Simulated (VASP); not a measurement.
# Pb (Fm-3m) in VASP: single point with r2SCAN

Aim: the single point of Pb with r2SCAN.

Program: VASP 6.6.1. These are calculated values, not measurements. Logs are shortened: lines on timing, memory, paths and dates and some standing lists are left out, and cuts for length are marked.

## (1) The cell of the first run

The structure is cubic, space group Fm-3m (No. 225). Conventional cell: a = 5.004 Å, b = 5.004 Å, c = 5.004 Å, α = 90.00°, β = 90.00°, γ = 90.00°. Pb (site symmetry m-3m) has 12 Pb at 3.54 Å within 4.7 Å.

## (2) Single point, r2SCAN

POSCAR

```
Pb
1.0
    0.0000000000      2.5021007383      2.5021007383
    2.5021007383      0.0000000000      2.5021007383
    2.5021007383      2.5021007383      0.0000000000
Pb
1
Direct
    0.0000000000      0.0000000000      0.0000000000
```

INCAR.step1

```
SYSTEM = Pb
  PREC = Accurate
  ENCUT = 550
  ISMEAR = -1
  SIGMA = 0.05
  LREAL = .FALSE.
  LASPH = .TRUE.
  NELM = 120
  NBANDS = 13
  GGA = PE
  ALGO = Normal
  EDIFF = 1E-5
  LWAVE = .TRUE.
  LCHARG = .FALSE.
  GGA_COMPAT = .FALSE.
```

INCAR.step2

```
SYSTEM = Pb
  PREC = Accurate
  ENCUT = 550
  EDIFF = 1E-6
  ISMEAR = -1
  SIGMA = 0.05
  LREAL = .FALSE.
  LASPH = .TRUE.
  NELM = 120
  ALGO = Normal
  ISIF = 2
  LWAVE = .FALSE.
  LCHARG = .FALSE.
  METAGGA = R2SCAN
  LMIXTAU = .TRUE.
  NBANDS = 13
  ISTART = 1
  GGA_COMPAT = .FALSE.
```

KPOINTS

```
Automatic mesh
0
G
  12 12 12
  0 0 0
```

Potentials or basis: VASP PAW PBE potentials, release 64 (Pb_d).

On the command line:

```
cat potpaw_PBE.64/Pb_d/POTCAR > POTCAR
cp INCAR.step1 INCAR
mpirun -np 1 vasp_std > vasp.out
cp INCAR.step2 INCAR
mpirun -np 1 vasp_std > vasp.out
```

OUTCAR:

```text
SYSTEM = Pb
   PREC = Accurate
   ENCUT = 550
   EDIFF = 1E-6
   ISMEAR = -1
   LREAL = .FALSE.
   LASPH = .TRUE.
   NELM = 120
   ISIF = 2
   METAGGA = R2SCAN
   ISTART = 1

 ion  position               nearest neighbor table
   1  0.000  0.000  0.000-

  LATTYP: Found a face centered cubic cell.
 ALAT       =     5.0042014766

  Lattice vectors:

 A1 = (   0.0000000000,   2.5021007383,   2.5021007383)
 A2 = (   2.5021007383,   0.0000000000,   2.5021007383)
 A3 = (   2.5021007383,   2.5021007383,   0.0000000000)

Analysis of symmetry for initial positions (statically):
=====================================================================
 Subroutine PRICEL returns:
 Original cell was already a primitive cell.

 Routine SETGRP: Setting up the symmetry group for a
 face centered cubic supercell.

 Subroutine GETGRP returns: Found 48 space group operations
 (whereof 48 operations were pure point group operations)
 out of a pool of 48 trial point group operations.

The static configuration has the point symmetry O_h .

Analysis of symmetry for dynamics (positions and initial velocities):
=====================================================================
 Subroutine PRICEL returns:
 Original cell was already a primitive cell.

 Routine SETGRP: Setting up the symmetry group for a
 face centered cubic supercell.

 Subroutine GETGRP returns: Found 48 space group operations
 (whereof 48 operations were pure point group operations)
 out of a pool of 48 trial point group operations.

The dynamic configuration has the point symmetry O_h .

 Subroutine INISYM returns: Found 48 space group operations
 (whereof 48 operations are pure point group operations),
 and found     1 'primitive' translations

----------------------------------------------------------------------------------------

                                     Primitive cell

  volume of cell :      31.3288

  direct lattice vectors                    reciprocal lattice vectors
     0.000000000  2.502100738  2.502100738    -0.199832082  0.199832082  0.199832082
     2.502100738  0.000000000  2.502100738     0.199832082 -0.199832082  0.199832082
     2.502100738  2.502100738  0.000000000     0.199832082  0.199832082 -0.199832082

  length of vectors
     3.538504799  3.538504799  3.538504799     0.346119319  0.346119319  0.346119319

  position of ions in fractional coordinates (direct lattice)
     0.000000000  0.000000000  0.000000000

  ion indices of the primitive-cell ions
   primitive index   ion index
                 1           1

----------------------------------------------------------------------------------------

 KPOINTS: Automatic mesh

Automatic generation of k-mesh.
 Grid dimensions read from file:
 generate k-points for:   12   12   12

 Generating k-lattice:

  Cartesian coordinates                     Fractional coordinates (reciprocal lattice)
    -0.016652674  0.016652674  0.016652674     0.083333333  0.000000000  0.000000000
     0.016652674 -0.016652674  0.016652674     0.000000000  0.083333333  0.000000000
     0.016652674  0.016652674 -0.016652674     0.000000000  0.000000000  0.083333333

  Length of vectors
     0.028843277  0.028843277  0.028843277

  Shift w.r.t. Gamma in fractional coordinates (k-lattice)
     0.000000000  0.000000000  0.000000000

 Subroutine IBZKPT returns following result:
 ===========================================

 Found     72 irreducible k-points:

 Following reciprocal coordinates:
            Coordinates               Weight
  0.000000  0.000000  0.000000      1.000000
  0.083333  0.000000  0.000000      8.000000
  0.166667  0.000000  0.000000      8.000000
  0.250000  0.000000  0.000000      8.000000
  0.333333  0.000000  0.000000      8.000000
  0.416667  0.000000  0.000000      8.000000
[... 16 lines left out ...]
  0.500000  0.166667  0.000000     24.000000
 -0.416667  0.166667  0.000000     24.000000
 [... further k-points ...]
   k-points           NKPTS =     72   k-points in BZ     NKDIM =     72   number of bands    NBANDS=     13
   number of dos      NEDOS =    301   number of ions     NIONS =      1
   total plane-waves  NPLWV =  21952
   dimension x,y,z NGX =    28 NGY =   28 NGZ =   28
   dimension x,y,z NGXF=    56 NGYF=   56 NGZF=   56
   ions per type =               1
   NGX,Y,Z   is equivalent  to a cutoff of  13.15, 13.15, 13.15 a.u.
   NGXF,Y,Z  is equivalent  to a cutoff of  26.31, 26.31, 26.31 a.u.
 SYSTEM =  Pb
   PREC   = accura    normal or accurate (medium, high low for compatibility)
   ISTART =      1    job   : 0-new  1-cont  2-samecut
   ICHARG =      0    charge: 1-file 2-atom 10-const
   ISPIN  =      1    spin polarized calculation?
   LNONCOLLINEAR =      F non collinear calculations
   LSORBIT =      F    spin-orbit coupling
   LASPH  =      T    aspherical Exc in radial PAW
   ENCUT  =  550.0 eV  40.42 Ry    6.36 a.u.   6.77  6.77  6.77*2*pi/ulx,y,z
   NELM   =    120;   NELMIN=  2; NELMDL=  0     # of ELM steps
   EDIFF  = 0.1E-05   stopping-criterion for ELM
   LREAL  =      F    real-space projection
   EDIFFG = 0.1E-04   stopping-criterion for IOM
   NSW    =      0    number of steps for IOM
   IBRION =     -1    ionic relax: 0-MD 1-quasi-New 2-CG
   NFREE  =      0    steps in history (QN), initial steepest desc. (CG)
   ISIF   =      2    stress and relaxation
   ISYM   =      2    0-nonsym 1-usesym 2-fastsym
   POTIM  = 0.5000    time-step for ionic-motion
   TEBEG  =    0.0;   TEEND  =   0.0 temperature during run
   PSTRESS=    0.0 pullay stress
   NELECT =      14.0000    total number of electrons
   NUPDOWN=      -1.0000    fix difference up-down
   EMIN   =  10.00;   EMAX   =-10.00  energy-range for DOS
   EFERMI =   0.00;   METHOD = LEGACY
   ISMEAR =    -1;   SIGMA  =   0.05  broadening in eV -4-tet -1-fermi 0-gaus
   EFERMI_NEDOS =   21; number of points for ismear=-14 and -15
   IALGO  =     38    algorithm
   IMIX   =      4    mixing-type and parameters
     AMIX     =   0.40;   BMIX     =  1.00
     AMIX_MAG =   1.60;   BMIX_MAG =  1.00
  volume/ion in A,a.u.               =      31.33       211.42
  Fermi-wavevector in a.u.,A,eV,Ry     =   1.251611  2.365202 21.313937  1.566530
  Thomas-Fermi vector in A             =   2.385550
   LORBIT       =      0    0 simple, 1 ext, 2 COOP (PROOUT), +10 PAW based schemes
   METAGGA = R2SCAN    functional components
   LHFCALC =     F    Hartree Fock is set to
   AEXX    =    0.0000 exact exchange contribution
   IVDW    =     0    specifies the selected vdW correction
   LEPSILON=     F    determine dielectric tensor
   LRPA    =     F    only Hartree local field effects (RPA)
 non-spin polarized calculation
  energy-cutoff  :      550.00
  volume of cell :       31.33
 maximum number of plane-waves:       941
   NGX = 13   NGY = 13   NGZ = 13

 number of electron      14.0000001 magnetization

 Free energy of the ion-electron system (eV)
  ---------------------------------------------------
  ext. energy  EPLUGINS =         0.00000000
  ---------------------------------------------------
  free energy    TOTEN  =       -56.26994541 eV

  energy without entropy =      -56.26121404  energy(sigma->0) =      -56.26557972

 E-fermi :   6.9133     XC(G=0): -10.7457

 val. band max:        6.9081187020   @ k =  -0.2500   0.0833   0.0000
 cond. band min:       6.9736705548   @ k =  -0.4167   0.3333   0.1667
 fundamental gap:      0.0655518528
 Fermi energy:         6.9133168274

 k-point     1 :       0.0000    0.0000    0.0000
  band No.  band energies     occupation
      1     -10.8318      2.00000
      2     -10.8318      2.00000
      3     -10.8318      2.00000
      4     -10.6982      2.00000
      5     -10.6982      2.00000
      6      -5.2055      2.00000
      7      14.3274      0.00000
      8      14.3274      0.00000
      9      14.3274      0.00000
     10      17.2552      0.00000
     11      18.7248      0.00000
     12      19.7273      0.00000
     13      19.7273      0.00000

 k-point     2 :       0.0833    0.0000    0.0000
  band No.  band energies     occupation
      1     -10.8319      2.00000
      2     -10.8222      2.00000
      3     -10.8222      2.00000
      4     -10.6986      2.00000
      5     -10.6986      2.00000
      6      -5.0698      2.00000
      7      12.8264      0.00000
      8      14.1593      0.00000
      9      14.1593      0.00000
     10      16.9034      0.00000
     11      19.3780      0.00000
     12      20.0260      0.00000
     13      20.0260      0.00000

 k-point     3 :       0.1667    0.0000    0.0000
  band No.  band energies     occupation
      1     -10.8336      2.00000
      2     -10.8033      2.00000
      3     -10.8033      2.00000
      4     -10.6922      2.00000
      5     -10.6922      2.00000
      6      -4.6628      2.00000
      7      10.2248      0.00000
      8      13.7528      0.00000
      9      13.7528      0.00000
     10      16.5285      0.00000
     11      20.1645      0.00000
     12      20.4390      0.00000
     13      20.4390      0.00000
[... 305 lines left out ...]
 k-point    23 :       0.5000    0.1667    0.0000
  band No.  band energies     occupation
      1     -10.8630      2.00000
      2     -10.7934      2.00000
      3     -10.7577      2.00000
      4     -10.6346      2.00000
      5     -10.5623      2.00000
      6      -1.4589      2.00000
      7       3.5480      2.00000
      8       9.5734      0.00000
      9      11.2220      0.00000
     10      14.9206      0.00000
     11      19.5963      0.00000
     12      20.4328      0.00000
     13      21.6965      0.00000

 k-point    24 :      -0.4167    0.1667    0.0000
  band No.  band energies     occupation
      1     -10.8501      2.00000
      2     -10.7951      2.00000
      3     -10.7632      2.00000
      4     -10.6165      2.00000
      5     -10.5829      2.00000
      6      -1.2939      2.00000
      7       3.3101      2.00000
      8       9.1148      0.00000
      9      11.6555      0.00000
     10      15.1820      0.00000
     11      19.1932      0.00000
     12      19.9892      0.00000
     13      22.5645      0.00000

 [... further k-points ...]
[... 5 lines left out ...]
  --------------------------------------------------------------------------------------
  -------------------------------------------------------------------------------------
  Total       -0.0000067     -0.0000067     -0.0000067     -0.0000000      0.0000000     -0.0000000
  in kB       -0.0003428     -0.0003428     -0.0003428     -0.0000000      0.0000000     -0.0000000
  external PRESSURE =      -0.0003428 kB  Pullay stress =       0.0000000 kB

 VOLUME and BASIS-vectors are now :
 -----------------------------------------------------------------------------
  energy-cutoff  :      550.00
  volume of cell :       31.33
      direct lattice vectors                 reciprocal lattice vectors
     0.000000000  2.502100738  2.502100738    -0.199832082  0.199832082  0.199832082
     2.502100738  0.000000000  2.502100738     0.199832082 -0.199832082  0.199832082
     2.502100738  2.502100738  0.000000000     0.199832082  0.199832082 -0.199832082

 POSITION                                       TOTAL-FORCE (eV/Angst)
 -----------------------------------------------------------------------------------
      0.00000      0.00000      0.00000        -0.000000      0.000000     -0.000000
 -----------------------------------------------------------------------------------
    total drift:                               -0.000000     -0.000000     -0.000000

  FREE ENERGIE OF THE ION-ELECTRON SYSTEM (eV)
  ---------------------------------------------------
  free  energy   TOTEN  =       -56.2699454119 eV

  energy  without entropy=      -56.2612140374  energy(sigma->0) =      -56.26557972
```

Run time: 92 s. Hardware: 1 thread of Intel Xeon 8481C, shared host; peak memory 0.18 GiB.

Results:

```
Free energy            : -56.2699 eV
Pressure               : 0.0 GPa
Band gap on the k mesh : zero (bands 7 and 8 overlap by 9.03 eV)
```

Levels at points of the mesh, in eV from the Fermi level:
| k point | band 5 | band 6 | band 7 | band 8 | band 9 | band 10 |
| --- | --- | --- | --- | --- | --- | --- |
| (0.00, 0.00, 0.00) | -17.61 | -12.12 | 7.41 | 7.41 | 7.41 | 10.34 |
| (0.50, 0.00, 0.00) | -17.48 | -8.50 | -4.26 | 5.56 | 5.56 | 9.71 |
| (0.50, 0.50, 0.00) | -17.45 | -7.08 | -3.37 | 2.04 | 2.04 | 5.77 |

Caveat: the PAW data sets were made with another functional, which shifts forces and pressure a little; spin-orbit coupling is left out, which moves the levels of the heavy elements.

The gap in the log of VASP goes by the Fermi energy; the results here count the filled bands.